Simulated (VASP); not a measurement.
# TaSi10N16 (a cell with a defect) in VASP: a series of runs

Aim: see how the results for TaSi10N16 (a cell with a defect) move with the level of theory and the settings. Levels: PBE, r2SCANh. Tasks: single point, relaxation of the atoms.

Program: VASP 6.6.1. These are calculated values, not measurements. Logs are shortened: lines on timing, memory, paths and dates and some standing lists are left out, and cuts for length are marked.

### Step 1. The cell of the first run

The cell holds a defect, 27 atoms: a = 7.663 Å, b = 7.663 Å, c = 5.852 Å, α = 90.00°, β = 90.00°, γ = 120.00°.

### Step 2. Single point, PBE

The input, INCAR:

```
PREC = Accurate
ENCUT = 520
EDIFF = 1E-6
ISMEAR = -1
SIGMA = 0.01
LREAL = False
LASPH = True
NELM = 120
ALGO = Normal
ISIF = 2
LWAVE = False
LCHARG = False
GGA = PE
NBANDS = 84
NELECT = 134.0
GGA_COMPAT = False
```

The input, KPOINTS:

```
Automatic mesh
0
Gamma
  1 1 1
```

The input, POSCAR:

```
TaSi10N16
1.0
    7.6633883300      0.0000000000      0.0000000000
   -3.8316941700      6.6366889800      0.0000000000
    0.0000000000      0.0000000000      5.8522780000
Si Ta N
10 1 16
Direct
    0.2287977424      0.8155833453      0.3645177143
    0.8169948229      0.5889320732      0.1266990392
    0.1726646240      0.4027158735      0.3722126666
    0.5944844014      0.7739594270      0.3756364616
    0.7606263322      0.1883354793      0.1266534160
    0.2288085109      0.8154694331      0.8888955719
    0.8341727909      0.6044574353      0.6266993810
    0.1726678432      0.4026129608      0.8808913384
    0.5945305893      0.7739437565      0.8777002733
    0.7792613596      0.1829053619      0.6266752878
    0.3969344577      0.2255234507     -0.3734492791
    0.3355892280      0.6598758829      0.3821048829
    0.6740024651      0.3441594155      0.1268905886
    0.9650195438      0.6814370861      0.3751265746
    0.3064923227      0.9391048788      0.1266746043
    0.6774212657      0.7183976851      0.1266918626
    0.3067000800      0.2863531809      0.3682953886
    0.0266807817      0.3393937861      0.1265484996
    0.7086626957      0.0376623043      0.3789683265
    0.3356544576      0.6597928595      0.8711956267
    0.6941114417      0.3486132930      0.6268717925
    0.9650523121      0.6814509485      0.8782723582
    0.2898104449      0.9334017337      0.6267197150
    0.6720824732      0.7068904410      0.6266687946
    0.3066234499      0.2861579028      0.8848610746
    0.0340038798      0.3430477165      0.6265760102
    0.7086960944      0.0376573320      0.8743588394
```

Potentials or basis: VASP PAW PBE potentials, release 64 (Si, Ta_pv, N).

Command:

```bash
> cat potpaw_PBE.64/Si/POTCAR potpaw_PBE.64/Ta_pv/POTCAR potpaw_PBE.64/N/POTCAR > POTCAR
> mpirun -np 1 vasp_gam > vasp.out
```

OUTCAR:

```text
PREC = Accurate
   ENCUT = 520
   EDIFF = 1E-6
   ISMEAR = -1
   LREAL = False
   LASPH = True
   NELM = 120
   ISIF = 2
   GGA = PE
   NELECT = 134.0

 ion  position               nearest neighbor table
   1  0.229  0.816  0.365-  15 1.62  23 1.72  14 1.75  12 1.76   6 2.78   3 2.97   4 2.98   7 3.04
                             6 3.07   2 3.07  11 3.14
   2  0.817  0.589  0.127-  13 1.63  14 1.76  22 1.76  16 1.79   5 2.88   7 2.93   7 2.93   6 3.07
                             1 3.07   9 3.08   4 3.08
   3  0.173  0.403  0.372-  17 1.66  12 1.73  18 1.74  26 1.75   8 2.88   1 2.97   8 2.98  10 3.01
                            11 3.06   4 3.06   5 3.09
   4  0.594  0.774  0.376-  12 1.72  16 1.73  19 1.76  24 1.76   9 2.91   9 2.94   1 2.98   3 3.06
                             2 3.08  10 3.09   7 3.10   5 3.13
   5  0.761  0.188  0.127-  13 1.63  18 1.77  27 1.79  19 1.79   2 2.88  10 2.93  10 2.93   3 3.09
                             8 3.09   4 3.13   9 3.13
   6  0.229  0.815  0.889-  15 1.62  23 1.72  22 1.75  20 1.76   1 2.78   8 2.97   9 2.98   7 3.04
                             1 3.07   2 3.07  11 3.14
   7  0.834  0.604  0.627-  21 1.70  14 1.71  22 1.71  24 1.77   2 2.93   2 2.93   1 3.04   6 3.04
                            10 3.04   9 3.10   4 3.10  11 3.15
   8  0.173  0.403  0.881-  25 1.66  20 1.73  18 1.74  26 1.75   3 2.88   6 2.97   3 2.98  10 3.01
                            11 3.06   9 3.06   5 3.09
   9  0.595  0.774  0.878-  20 1.72  16 1.73  24 1.76  27 1.76   4 2.91   4 2.94   6 2.98   8 3.06
                             2 3.08  10 3.09   7 3.10   5 3.13
  10  0.779  0.183  0.627-  21 1.69  26 1.71  27 1.74  19 1.74   5 2.93   5 2.93   8 3.01   3 3.01
                             7 3.04   4 3.09   9 3.09  11 3.11
  11  0.397  0.226  0.627-  25 1.82  17 1.82  23 1.96  21 1.98   8 3.06   3 3.06  10 3.11   1 3.14
                             6 3.14   7 3.15
  12  0.336  0.660  0.382-   4 1.72   3 1.73   1 1.76
  13  0.674  0.344  0.127-   5 1.63   2 1.63
  14  0.965  0.681  0.375-   7 1.71   1 1.75   2 1.76
  15  0.306  0.939  0.127-   1 1.62   6 1.62
  16  0.677  0.718  0.127-   4 1.73   9 1.73   2 1.79
  17  0.307  0.286  0.368-   3 1.66  11 1.82
  18  0.027  0.339  0.127-   3 1.74   8 1.74   5 1.77
  19  0.709  0.038  0.379-  10 1.74   4 1.76   5 1.79
  20  0.336  0.660  0.871-   9 1.72   8 1.73   6 1.76
  21  0.694  0.349  0.627-  10 1.69   7 1.70  11 1.98
  22  0.965  0.681  0.878-   7 1.71   6 1.75   2 1.76
  23  0.290  0.933  0.627-   1 1.72   6 1.72  11 1.96
  24  0.672  0.707  0.627-   9 1.76   4 1.76   7 1.77
  25  0.307  0.286  0.885-   8 1.66  11 1.82
  26  0.034  0.343  0.627-  10 1.71   8 1.75   3 1.75
  27  0.709  0.038  0.874-  10 1.74   9 1.76   5 1.79

  LATTYP: Found a hexagonal cell.
 ALAT       =     7.6633883300
 C/A-ratio  =     0.7636671597

  Lattice vectors:

 A1 = (   7.6633883300,   0.0000000000,   0.0000000000)
[... 165 lines left out ...]
   PSTRESS=    0.0 pullay stress
   NELECT =     134.0000    total number of electrons
   NUPDOWN=      -1.0000    fix difference up-down
   EMIN   =  10.00;   EMAX   =-10.00  energy-range for DOS
   EFERMI =   0.00;   METHOD = LEGACY
   ISMEAR =    -1;   SIGMA  =   0.01  broadening in eV -4-tet -1-fermi 0-gaus
   EFERMI_NEDOS =   21; number of points for ismear=-14 and -15
   IALGO  =     38    algorithm
   IMIX   =      4    mixing-type and parameters
     AMIX     =   0.40;   BMIX     =  1.00
     AMIX_MAG =   1.60;   BMIX_MAG =  1.00
  volume/ion in A,a.u.               =      11.02        74.39
  Fermi-wavevector in a.u.,A,eV,Ry     =   1.254712  2.371062 21.419678  1.574302
  Thomas-Fermi vector in A             =   2.388504
   LORBIT       =      0    0 simple, 1 ext, 2 COOP (PROOUT), +10 PAW based schemes
   GGA     = PE    functional components
   LHFCALC =     F    Hartree Fock is set to
   AEXX    =    0.0000 exact exchange contribution
   IVDW    =     0    specifies the selected vdW correction
   LEPSILON=     F    determine dielectric tensor
   LRPA    =     F    only Hartree local field effects (RPA)
 non-spin polarized calculation
  energy-cutoff  :      520.00
  volume of cell :      297.64
 maximum number of plane-waves:      3980
 NGX is ok and might be reduce to    60
   NGX = 29   NGY = 29   NGZ = 21

 number of electron     133.9999995 magnetization

 Free energy of the ion-electron system (eV)
  ---------------------------------------------------
  ext. energy  EPLUGINS =         0.00000000
  ---------------------------------------------------
  free energy    TOTEN  =      -197.85874268 eV

  energy without entropy =     -197.85874268  energy(sigma->0) =     -197.85874268

 E-fermi :   6.7094     XC(G=0): -10.7418

 val. band max:        6.3477364283   @ k =   0.0000   0.0000   0.0000
 cond. band min:       9.5055477879   @ k =   0.0000   0.0000   0.0000
 fundamental gap:      3.1578113596
 Fermi energy:         6.7094415821

 k-point     1 :       0.0000    0.0000    0.0000
  band No.  band energies     occupation
      1     -27.6737      2.00000
      2     -27.5783      2.00000
      3     -27.5307      2.00000
      4     -12.4004      2.00000
      5     -11.1119      2.00000
      6     -10.8297      2.00000
[... 71 lines left out ...]
     78      11.7167      0.00000
     79      11.7303      0.00000
 [bands above 79 left out]

------------------------ aborting loop because EDIFF is reached ----------------------------------------

  FORCE on cell =-STRESS in cart. coord.  units (eV):
  Direction    XX          YY          ZZ          XY          YZ          ZX
  --------------------------------------------------------------------------------------
  -------------------------------------------------------------------------------------
  Total       50.6954388     40.1931409     60.4134803     -2.1456201      0.0134928      0.0000248
  in kB      272.8866071    216.3541751    325.1974943    -11.5495792      0.0726298      0.0001337
  external PRESSURE =     271.4794255 kB  Pullay stress =       0.0000000 kB

 VOLUME and BASIS-vectors are now :
 -----------------------------------------------------------------------------
  energy-cutoff  :      520.00
  volume of cell :      297.64
      direct lattice vectors                 reciprocal lattice vectors
     7.663388330  0.000000000  0.000000000     0.130490582  0.075338772  0.000000000
    -3.831694170  6.636688980  0.000000000     0.000000000  0.150677545  0.000000000
     0.000000000  0.000000000  5.852278000     0.000000000  0.000000000  0.170873632

 POSITION                                       TOTAL-FORCE (eV/Angst)
 -----------------------------------------------------------------------------------
     -1.37170      5.41277      2.13326        -0.012116     -0.009753      0.026639
      4.00434      3.90856      0.74148        -0.005810      0.041426      0.002067
     -0.21989      2.67270      2.17829        -0.028756      0.008772     -0.001814
      1.59019      5.13653      2.19833         0.013406      0.002575      0.006893
      5.10733      1.24992      0.74121         0.013160     -0.024563      0.002870
     -1.37118      5.41202      5.20206        -0.012643      0.000521     -0.029406
[... 19 lines left out ...]
     -1.05387      2.27670      3.66690         0.026947     -0.003202     -0.001292
      5.28672      0.24992      5.11699        -0.002078     -0.001291      0.000291
 -----------------------------------------------------------------------------------
    total drift:                                0.000356     -0.000020      0.000562

  FREE ENERGIE OF THE ION-ELECTRON SYSTEM (eV)
  ---------------------------------------------------
  free  energy   TOTEN  =      -197.8587426838 eV

  energy  without entropy=     -197.8587426838  energy(sigma->0) =     -197.85874268
```

Wall time 22 s (1 thread of AMD EPYC 9R45 (Zen 5), shared host); peak memory 0.37 GiB.

Results:

* Free energy: -197.8587 eV
* Largest force: 0.193 eV/Å

Forces on the atoms (eV/Å):
```
Si  -0.012 -0.010  0.027
Si  -0.006  0.041  0.002
Si  -0.029  0.009 -0.002
Si   0.013  0.003  0.007
Si   0.013 -0.025  0.003
Si  -0.013  0.001 -0.029
Si  -0.005  0.002  0.001
Si  -0.029  0.012  0.007
Si   0.014  0.006 -0.005
Si  -0.014  0.002 -0.002
Ta   0.134 -0.060  0.001
N   -0.019  0.003 -0.005
N   -0.006  0.002 -0.003
N    0.022  0.012  0.000
N    0.003 -0.016  0.000
N   -0.001 -0.008 -0.003
N   -0.094  0.039 -0.162
N    0.023  0.002  0.001
N   -0.001  0.000  0.001
N   -0.029  0.004  0.006
N    0.083  0.045 -0.003
N    0.017  0.006  0.000
N    0.008 -0.119 -0.003
N   -0.003  0.012 -0.001
N   -0.094  0.042  0.164
N    0.027 -0.003 -0.001
N   -0.002 -0.001  0.000
```

Levels at points of the mesh, in eV from the Fermi level:
```csv
k point,band 64,band 65,band 66,band 67,band 68,band 69,band 70,band 71
"(0.00, 0.00, 0.00)",-1.14,-0.76,-0.61,-0.36,2.80,3.21,3.26,3.30
```

Caveat: the k points lie up to 1.07 Å⁻¹ apart; the cell carries a net charge on a neutralising background, which shifts energy and pressure; the cell is charged against a uniform background, so pressure and absolute levels hang on convention; spin-orbit coupling is left out, which moves the levels of the heavy elements.

### Step 3. Single point, r2SCANh

The input, POSCAR:

```
TaSi10N16
1.0
    7.6633883300      0.0000000000      0.0000000000
   -3.8316941700      6.6366889800      0.0000000000
    0.0000000000      0.0000000000      5.8522780000
Si Ta N
10 1 16
Direct
    0.2286333900      0.8152944200      0.3866481200
    0.8342167100      0.6046985300      0.1244472000
    0.1727490100      0.4025242500      0.3788177600
    0.5944891200      0.7740920200      0.3754857900
    0.7792940500      0.1830441600      0.1244521700
    0.2286369900      0.8153005700      0.8622505800
    0.8169854700      0.5890171900      0.6244478400
    0.1727518100      0.4025342600      0.8701200100
    0.5944932300      0.7740935600      0.8734180700
    0.7607717800      0.1884696000      0.6244527800
    0.3967530100      0.2251911000      0.1244612700
    0.3355722400      0.6597568800      0.3690058400
    0.6941159300      0.3488062500      0.1244454600
    0.9650023900      0.6815001100      0.3760439600
    0.2896084700      0.9330826200      0.1244503700
    0.6723478700      0.7074084500      0.1244536200
    0.3064996600      0.2858676800      0.3828493400
    0.0340967900      0.3426962500      0.1244660700
    0.7086084400      0.0377556200      0.3721993600
    0.3355760700      0.6597661700      0.8799119600
    0.6740635800      0.3442250500      0.6244409900
    0.9650033500      0.6814993100      0.8728514400
    0.3062696800      0.9388199100      0.6244479700
    0.6772669000      0.7183665000      0.6244499500
    0.3064990200      0.2858703800      0.8660767500
    0.0268052400      0.3393975400      0.6244681600
    0.7086030100      0.0377545900      0.8767064400
```

The input, INCAR.step1:

```
PREC = Accurate
ENCUT = 580
EDIFF = 1E-5
ISMEAR = -1
SIGMA = 0.01
LREAL = F
LASPH = T
NELM = 120
ALGO = Normal
ISIF = 2
LWAVE = T
NBANDS = 84
GGA = PE
NELECT = 134.0
GGA_COMPAT = F
```

The input, INCAR.step2:

```
PREC = Accurate
ENCUT = 580
EDIFF = 1E-6
ISMEAR = -1
SIGMA = 0.01
LREAL = F
LASPH = T
NELM = 120
ALGO = Normal
ISIF = 2
LWAVE = F
LCHARG = T
METAGGA = R2SCAN
LHFCALC = T
AEXX = 0.1
LMIXTAU = T
PRECFOCK = Fast
LELF = T
LVHAR = T
NBANDS = 84
ISTART = 1
NELECT = 134.0
GGA_COMPAT = F
```

The input, KPOINTS:

```
regular mesh
0
Gamma
  1 1 1
```

Potentials or basis: VASP PAW PBE potentials, release 64 (Si, Ta_pv, N).

Command:

```bash
> cat potpaw_PBE.64/Si/POTCAR potpaw_PBE.64/Ta_pv/POTCAR potpaw_PBE.64/N/POTCAR > POTCAR
> cp INCAR.step1 INCAR
> mpirun -np 1 vasp_gam > vasp.out
> cp INCAR.step2 INCAR
> mpirun -np 1 vasp_gam > vasp.out
```

OUTCAR:

```text
PREC = Accurate
   ENCUT = 580
   EDIFF = 1E-6
   ISMEAR = -1
   LREAL = F
   LASPH = T
   NELM = 120
   ISIF = 2
   METAGGA = R2SCAN
   LHFCALC = T
   AEXX = 0.1
   PRECFOCK = Fast
   ISTART = 1
   NELECT = 134.0

 ion  position               nearest neighbor table
   1  0.229  0.815  0.387-  23 1.62  15 1.72  14 1.75  12 1.75   6 2.78   3 2.97   4 2.97   2 3.04
                             6 3.07   7 3.07  11 3.14
   2  0.834  0.605  0.124-  13 1.70  22 1.71  14 1.71  16 1.77   7 2.93   7 2.93   1 3.04   6 3.04
                             5 3.04   9 3.10   4 3.10  11 3.15
   3  0.173  0.403  0.379-  17 1.66  12 1.73  26 1.74  18 1.75   8 2.88   1 2.97   8 2.98   5 3.01
                            11 3.06   4 3.06  10 3.09
   4  0.594  0.774  0.375-  12 1.72  24 1.73  16 1.76  19 1.76   9 2.91   9 2.94   1 2.97   3 3.06
                             7 3.08   5 3.09   2 3.10  10 3.13
   5  0.779  0.183  0.124-  13 1.69  18 1.71  27 1.74  19 1.74  10 2.93  10 2.93   8 3.01   3 3.01
                             2 3.04   9 3.09   4 3.09  11 3.11
   6  0.229  0.815  0.862-  23 1.62  15 1.72  22 1.75  20 1.75   1 2.78   8 2.97   9 2.97   2 3.04
                             1 3.07   7 3.07  11 3.14
   7  0.817  0.589  0.624-  21 1.63  14 1.76  22 1.76  24 1.79  10 2.88   2 2.93   2 2.93   1 3.07
                             6 3.07   4 3.08   9 3.08
   8  0.173  0.403  0.870-  25 1.66  20 1.73  26 1.74  18 1.75   3 2.88   6 2.97   3 2.98   5 3.01
                            11 3.06   9 3.06  10 3.09
   9  0.594  0.774  0.873-  20 1.72  24 1.73  16 1.76  27 1.76   4 2.91   4 2.94   6 2.97   8 3.06
                             7 3.08   5 3.09   2 3.10  10 3.13
  10  0.761  0.188  0.624-  21 1.63  26 1.77  19 1.79  27 1.79   7 2.88   5 2.93   5 2.93   3 3.09
                             8 3.09   9 3.13   4 3.13
  11  0.397  0.225  0.124-  25 1.82  17 1.82  15 1.96  13 1.98   8 3.06   3 3.06   5 3.11   1 3.14
                             6 3.14   2 3.15
  12  0.336  0.660  0.369-   4 1.72   3 1.73   1 1.75
  13  0.694  0.349  0.124-   5 1.69   2 1.70  11 1.98
  14  0.965  0.682  0.376-   2 1.71   1 1.75   7 1.76
  15  0.290  0.933  0.124-   6 1.72   1 1.72  11 1.96
  16  0.672  0.707  0.124-   4 1.76   9 1.76   2 1.77
  17  0.306  0.286  0.383-   3 1.66  11 1.82
  18  0.034  0.343  0.124-   5 1.71   8 1.75   3 1.75
  19  0.709  0.038  0.372-   5 1.74   4 1.76  10 1.79
[... 208 lines left out ...]
   LEPSILON=     F    determine dielectric tensor
   LRPA    =     F    only Hartree local field effects (RPA)
 non-spin polarized calculation
  energy-cutoff  :      580.00
  volume of cell :      297.64
 maximum number of plane-waves:      4704
  NGX = 32; NGY = 32; NGZ = 24

 number of electron     133.9999993 magnetization

 Free energy of the ion-electron system (eV)
  ---------------------------------------------------
  ext. energy  EPLUGINS =         0.00000000
  ---------------------------------------------------
  free energy    TOTEN  =      -303.15805374 eV

  energy without entropy =     -303.15805374  energy(sigma->0) =     -303.15805374

 E-fermi :   5.8960     XC(G=0): -10.3240

 val. band max:        5.5732207534   @ k =   0.0000   0.0000   0.0000
 cond. band min:      10.1496939281   @ k =   0.0000   0.0000   0.0000
 fundamental gap:      4.5764731747
 Fermi energy:         5.8960223861

 k-point     1 :       0.0000    0.0000    0.0000
  band No.  band energies     occupation
      1     -30.1748      2.00000
      2     -30.0719      2.00000
      3     -30.0605      2.00000
      4     -14.5668      2.00000
      5     -13.2314      2.00000
      6     -12.9343      2.00000
[... 71 lines left out ...]
     78      12.4146      0.00000
     79      12.4406      0.00000
 [bands above 79 left out]

------------------------ aborting loop because EDIFF is reached ----------------------------------------

  FORCE on cell =-STRESS in cart. coord.  units (eV):
  Direction    XX          YY          ZZ          XY          YZ          ZX
  --------------------------------------------------------------------------------------
  -------------------------------------------------------------------------------------
  Total       39.0358703     28.2240079     46.5300198     -2.0539485     -0.0004129     -0.0002888
  in kB      210.1247464    151.9259710    250.4647273    -11.0561236     -0.0022226     -0.0015547
  external PRESSURE =     204.1718149 kB  Pullay stress =       0.0000000 kB

 VOLUME and BASIS-vectors are now :
 -----------------------------------------------------------------------------
  energy-cutoff  :      580.00
  volume of cell :      297.64
      direct lattice vectors                 reciprocal lattice vectors
     7.663388330  0.000000000  0.000000000     0.130490582  0.075338772  0.000000000
    -3.831694170  6.636688980  0.000000000     0.000000000  0.150677545  0.000000000
     0.000000000  0.000000000  5.852278000     0.000000000  0.000000000  0.170873632

 POSITION                                       TOTAL-FORCE (eV/Angst)
 -----------------------------------------------------------------------------------
     -1.37185      5.41086      2.26277         0.017532      0.088099      0.052037
      4.07591      4.01320      0.72830        -0.038459     -0.053175      0.000230
     -0.21851      2.67143      2.21695         0.149426     -0.038593      0.006439
      1.58972      5.13741      2.19745         0.016225      0.000705      0.016752
      5.27066      1.21481      0.72833         0.028801      0.125067      0.000250
     -1.37185      5.41090      5.04613         0.017228      0.087982     -0.052073
[... 19 lines left out ...]
     -1.09505      2.25248      3.65456         0.081430      0.023377     -0.000277
      5.28564      0.25057      5.13073        -0.053728      0.046834      0.049234
 -----------------------------------------------------------------------------------
    total drift:                                0.000884     -0.000123      0.001729

  FREE ENERGIE OF THE ION-ELECTRON SYSTEM (eV)
  ---------------------------------------------------
  free  energy   TOTEN  =      -303.1580537445 eV

  energy  without entropy=     -303.1580537445  energy(sigma->0) =     -303.15805374
```

Run time: 2.3 min. Hardware: 1 thread of AMD EPYC 9R45 (Zen 5), shared host; peak memory 0.47 GiB.

Results:

| Property | Result |
| --- | --- |
| Free energy | -303.1581 eV |
| Largest force | 0.545 eV/Å |

Forces in eV/Å, atoms in the order of the input:
```
Si   0.018  0.088  0.052
Si  -0.038 -0.053  0.000
Si   0.149 -0.039  0.006
Si   0.016  0.001  0.017
Si   0.029  0.125  0.000
Si   0.017  0.088 -0.052
Si  -0.079 -0.077  0.000
Si   0.150 -0.039 -0.007
Si   0.016  0.001 -0.017
Si  -0.047  0.144  0.000
Ta  -0.229  0.043  0.000
N   -0.012 -0.013  0.050
N    0.172  0.055  0.000
N    0.024 -0.111 -0.059
N    0.003 -0.114  0.000
N   -0.048  0.000  0.000
N   -0.226  0.186 -0.342
N   -0.013 -0.081  0.000
N   -0.054  0.047 -0.049
N   -0.012 -0.014 -0.050
N    0.497  0.192  0.000
N    0.024 -0.111  0.059
N   -0.057 -0.542  0.000
N   -0.101 -0.032  0.000
N   -0.227  0.186  0.342
N    0.081  0.023  0.000
N   -0.054  0.047  0.049
```

Levels at points of the mesh, in eV from the Fermi level:
```tsv
k point	band 65	band 66	band 67	band 68	band 69	band 70
(0.00, 0.00, 0.00)	-0.69	-0.51	-0.32	4.25	4.62	4.65
```

Caveat: the k points lie up to 1.07 Å⁻¹ apart; the cell carries a net charge on a neutralising background, which shifts energy and pressure; the cell is charged against a uniform background, so pressure and absolute levels hang on convention; the PAW data sets were made with another functional, which shifts forces and pressure a little; spin-orbit coupling is left out, which moves the levels of the heavy elements.

[end of part 1 of 2]
